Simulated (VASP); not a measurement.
# BN (a cell with a defect) in VASP: settings compared, part 2 of 2

VASP 6.6.1. Earlier steps stand in the parts before.

**3. Single point, HSE06**

Contents of POSCAR:

```
BN
1.0
    7.4650312844      0.0000000000      0.0000000000
   -3.7325156422      6.4649067324      0.0000000000
    0.0000000000      0.0000000000      6.4954828762
B N
17 17
Direct
    0.1152532431      0.2214421614      0.2507878424
    0.2318966492      0.1027831732      0.7509812465
    0.1149827889      0.5543062846      0.2507973983
    0.2321478233      0.4436471764      0.7504494482
    0.1148322547      0.8877400741      0.2505726830
    0.2129572130      0.7665226263      0.7502999707
    0.4487218058      0.2218104230      0.2508149798
    0.5313557066      0.1055568519      0.7507555811
    0.4487308973      0.5544118099      0.2508323288
    0.4485307752      0.8877959922      0.2508092455
    0.5597550963      0.7844314476      0.7503443813
    0.7817616364      0.2214008804      0.2510959633
    0.8901476257      0.1191149272      0.7510812508
    0.7811494006      0.5543782678      0.2507536369
    0.8722470664      0.4413681141      0.7509210682
    0.7816688183      0.8877860330      0.2508697257
    0.8803988357      0.7795453005      0.7513887324
    0.1236508644      0.2201356253      0.7508200830
    0.2258071972      0.1103844123      0.2504429790
    0.1044232005      0.5463493469      0.7501357842
    0.2258166374      0.4437363737      0.2507497785
    0.1072277426      0.8828942426      0.7507341131
    0.2258055908      0.7770780887      0.2506498664
    0.5591098663      0.1104676519      0.2510757684
    0.4518644717      0.5706843061      0.7493489992
    0.5590121069      0.4436850127      0.2508075103
    0.4363480593      0.8865513441      0.7501932443
    0.5592937885      0.7772778639      0.2508286849
    0.7611234418      0.2199870148      0.7511038109
    0.8926152389      0.1106679289      0.2511571881
    0.7728273424      0.5640202031      0.7524149420
    0.8923805912      0.4437977822      0.2509087770
    0.7814783681      0.9008194045      0.7511551052
    0.8924446910      0.7772220346      0.2505900486
```

Contents of INCAR.step1:

```
SYSTEM = BN
PREC     = Accurate       ! precision mode
ENCUT    = 520            ! plane-wave cutoff, eV
EDIFF    = 1E-5           ! SCF threshold, eV
ISMEAR   = -1             ! smearing method
SIGMA    = 0.01           ! smearing width, eV
LREAL    = Auto         
LASPH    = .True.         ! aspherical terms in the spheres
NELM     = 120            ! most SCF steps
ALGO     = Normal         ! electronic algorithm
ISIF     = 2              ! what is computed and relaxed
LWAVE    = .True.         ! write WAVECAR
LCHARG   = .False.        ! write CHGCAR
NBANDS   = 91             ! bands
GGA      = PE             ! functional
GGA_COMPAT= .False.
```

Contents of INCAR.step2:

```
SYSTEM = BN
PREC     = Accurate       ! precision mode
ENCUT    = 520            ! plane-wave cutoff, eV
EDIFF    = 1E-6           ! SCF threshold, eV
ISMEAR   = -1             ! smearing method
SIGMA    = 0.01           ! smearing width, eV
LREAL    = Auto         
LASPH    = .True.         ! aspherical terms in the spheres
NELM     = 120            ! most SCF steps
ALGO     = Normal         ! electronic algorithm
ISIF     = 2              ! what is computed and relaxed
LWAVE    = .False.        ! write WAVECAR
LCHARG   = .False.        ! write CHGCAR
GGA      = PE             ! functional
LHFCALC  = .True.         ! exact exchange
HFSCREEN = 0.2079         ! screening, 1/A
PRECFOCK = Fast         
NBANDS   = 91             ! bands
ISTART   = 1            
GGA_COMPAT= .False.
```

Contents of KPOINTS:

```
Automatic mesh
0
Gamma
  1 1 1
  0.25 0.25 0.25
```

Potentials or basis: VASP PAW PBE potentials, release 64 (B, N).

The run is started by

```
cat potpaw_PBE.64/B/POTCAR potpaw_PBE.64/N/POTCAR > POTCAR
cp INCAR.step1 INCAR
mpirun -np 1 vasp_std > vasp.out
cp INCAR.step2 INCAR
mpirun -np 1 vasp_std > vasp.out
```

It took 78 min on 1 thread of Intel Xeon 6975P-C (Granite Rapids), shared host; peak memory 0.66 GiB.

The run converged. Its results:

- Free energy: -336.4598 eV
- Pressure: -1.1 GPa
- Largest force: 0.655 eV/Å
- Band gap on the k mesh: 1.17 eV

Forces in eV/Å, atoms in the order of the input:
```
B   -0.166  0.080  0.000
B    0.226 -0.206 -0.010
B   -0.208  0.134 -0.001
B   -0.324 -0.415 -0.013
B   -0.170  0.111  0.000
B    0.136 -0.016  0.001
B   -0.201  0.102 -0.005
B    0.128 -0.171  0.002
B   -0.173  0.102 -0.001
B   -0.209  0.118  0.005
B    0.310  0.191  0.006
B   -0.197  0.107 -0.002
B    0.359 -0.014 -0.007
B   -0.193  0.107 -0.005
B    0.300  0.046  0.006
B   -0.169  0.113  0.000
B    0.145  0.009 -0.008
N   -0.487  0.272  0.017
N    0.185 -0.090  0.009
N   -0.238 -0.016  0.018
N    0.191 -0.096 -0.001
N   -0.054  0.014  0.010
N    0.181 -0.117  0.000
N    0.190 -0.110 -0.006
N    0.484 -0.042  0.013
N    0.194 -0.118  0.004
N   -0.085 -0.158  0.008
N    0.176 -0.111 -0.003
N   -0.337 -0.032 -0.013
N    0.167 -0.107 -0.008
N   -0.210  0.620 -0.022
N    0.186 -0.118  0.002
N   -0.307 -0.087 -0.004
N    0.172 -0.104  0.009
```

Stress tensor (GPa, compression positive):
```
-12.29   0.26   0.00
  0.26   6.59   0.00
  0.00   0.00   2.56
```

Levels at points of the mesh, in eV from the valence-band top:
| k point | band 64 | band 65 | band 66 | band 67 | band 68 | band 69 | band 70 | band 71 | band 72 | band 73 |
| --- | --- | --- | --- | --- | --- | --- | --- | --- | --- | --- |
| (0.25, 0.25, 0.25) | -0.82 | -0.73 | -0.49 | -0.33 | -0.03 | 1.39 | 4.96 | 5.90 | 6.03 | 6.43 |

Caveat: the PAW data sets were made with another functional, which shifts forces and pressure a little.

**4. Single point, r2SCAN, collinear spin**

Contents of POSCAR:

```
BN
1.0
    7.4650312844      0.0000000000      0.0000000000
   -3.7325156422      6.4649067324      0.0000000000
    0.0000000000      0.0000000000      6.4954828762
B N
17 17
Direct
    0.1142468861      0.2206523910      0.2501626929
    0.2426789368      0.1103182706      0.7483717412
    0.1139135177      0.5534165797      0.2499701184
    0.2308023522      0.4471242613      0.7490991835
    0.1137566707      0.8869979154      0.2500952504
    0.2148083858      0.7709884352      0.7483334398
    0.4476483304      0.2210532775      0.2502362217
    0.5267517709      0.1101116514      0.7487234114
    0.4476635732      0.5535116028      0.2500845681
    0.4475416310      0.8869991382      0.2499480175
    0.5548484343      0.7810191357      0.7497069798
    0.7806692745      0.2205915155      0.2500442018
    0.8883960035      0.1179442069      0.7489093605
    0.7800282749      0.5535081095      0.2503122769
    0.8756144272      0.4463211182      0.7486099892
    0.7805911879      0.8868847179      0.2501895984
    0.8851966673      0.7807375773      0.7483541084
    0.1227449088      0.2221349119      0.7485294164
    0.2247497719      0.1095559771      0.2501373006
    0.1055447426      0.5498575834      0.7484406606
    0.2246793496      0.4428852343      0.2500406112
    0.1114495781      0.8902063028      0.7477396921
    0.2247778012      0.7762924765      0.2499424908
    0.5580191079      0.1096479476      0.2499758283
    0.4474591682      0.5663073935      0.7506671633
    0.5579403585      0.4427481633      0.2503707356
    0.4387499303      0.8906463238      0.7489301049
    0.5582772648      0.7764839910      0.2502365155
    0.7606420357      0.2214951457      0.7490846123
    0.8915426908      0.1098216300      0.2501940959
    0.7790703446      0.5657010834      0.7481096551
    0.8913524772      0.4429266997      0.2499885624
    0.7796064978      0.8983493391      0.7492902228
    0.8914641795      0.7764179373      0.2499692817
```

Contents of INCAR.step1:

```
SYSTEM = BN
PREC = Accurate ; ENCUT = 580
ISMEAR = -1 ; SIGMA = 0.01
LREAL = Auto ; LASPH = .TRUE.
NELM = 200 ; ISPIN = 2
MAGMOM = 0 0 0 0.01 0 0 0 0 0 0 0 0 0 0 0 0 0 0.01 0 0.04 0 0.02 0 0 0.27 0 0.02 0 0 0 0.3 0 0.01 0 ; NUPDOWN = 1.0
NELECT = 137.0 ; NBANDS = 95
GGA = PE ; ALGO = Normal
EDIFF = 1E-5 ; LWAVE = .TRUE.
LCHARG = .FALSE. ; GGA_COMPAT = .FALSE.
```

Contents of INCAR.step2:

```
SYSTEM = BN
PREC = Accurate ; ENCUT = 580
EDIFF = 1E-6 ; ISMEAR = -1
SIGMA = 0.01 ; LREAL = Auto
LASPH = .TRUE. ; NELM = 200
ALGO = Normal ; ISIF = 2
LWAVE = .FALSE. ; LCHARG = .TRUE.
ISPIN = 2 ; MAGMOM = 0 0 0 0.01 0 0 0 0 0 0 0 0 0 0 0 0 0 0.01 0 0.04 0 0.02 0 0 0.27 0 0.02 0 0 0 0.3 0 0.01 0
LORBIT = 11 ; NUPDOWN = 1.0
METAGGA = R2SCAN ; LMIXTAU = .TRUE.
LELF = .TRUE. ; LVHAR = .TRUE.
NELECT = 137.0 ; NBANDS = 95
ISTART = 1 ; GGA_COMPAT = .FALSE.
```

KPOINTS is that of step 3.

The run is started by

```
cat potpaw_PBE.64/B/POTCAR potpaw_PBE.64/N/POTCAR > POTCAR
cp INCAR.step1 INCAR
mpirun -np 1 vasp_std > vasp.out
cp INCAR.step2 INCAR
mpirun -np 1 vasp_std > vasp.out
```

It took 35 min on 1 thread of Oxide Virtual Turin-like, shared host; peak memory 0.79 GiB.

It converged, with:

* Free energy: -315.9180 eV
* Largest force: 0.311 eV/Å
* Net moment: 1.00 μB per cell
* Site moments: B -0.00, +0.01, +0.00, -0.01 (each value once); N +0.01, -0.00, +0.03, +0.02, +0.35, +0.36 (each value once) μB
* Valence electrons inside the program's atomic spheres: B 2.19, 1.88, 2.17, 2.20, 2.18, 2.21, 2.06, 2.16, 2.22 (each value once); N 3.97, 4.08, 4.03, 4.09, 4.06, 3.92, 3.98 (each value once)

Forces on the atoms (eV/Å):
```
B   -0.174  0.098 -0.002
B   -0.012 -0.105 -0.002
B   -0.204  0.105  0.002
B    0.154 -0.035  0.012
B   -0.173  0.081 -0.007
B    0.226 -0.098  0.005
B   -0.176  0.129 -0.008
B    0.194 -0.037  0.009
B   -0.149  0.100  0.005
B   -0.165  0.102  0.008
B    0.298 -0.089 -0.001
B   -0.181  0.117  0.000
B    0.305 -0.056  0.004
B   -0.185  0.090 -0.011
B    0.253  0.050 -0.003
B   -0.166  0.090 -0.006
B    0.008 -0.139  0.011
N   -0.309  0.023  0.010
N    0.177 -0.086 -0.005
N   -0.280  0.015  0.007
N    0.183 -0.104 -0.004
N    0.045  0.040  0.020
N    0.167 -0.104 -0.006
N    0.181 -0.119 -0.002
N   -0.100  0.140 -0.009
N    0.171 -0.121 -0.006
N   -0.259 -0.036  0.000
N    0.152 -0.095 -0.010
N   -0.205  0.095 -0.008
N    0.163 -0.101 -0.007
N   -0.042  0.192  0.005
N    0.188 -0.114 -0.001
N   -0.252  0.050 -0.006
N    0.165 -0.077  0.004
```

Caveat: the k points lie up to 0.49 Å⁻¹ apart; the cell carries a net charge on a neutralising background, which shifts energy and pressure; the cell is charged against a uniform background, so pressure and absolute levels hang on convention; the PAW data sets were made with another functional, which shifts forces and pressure a little; the total moment is fixed, so each spin has its own Fermi level and the state may be an excited one.
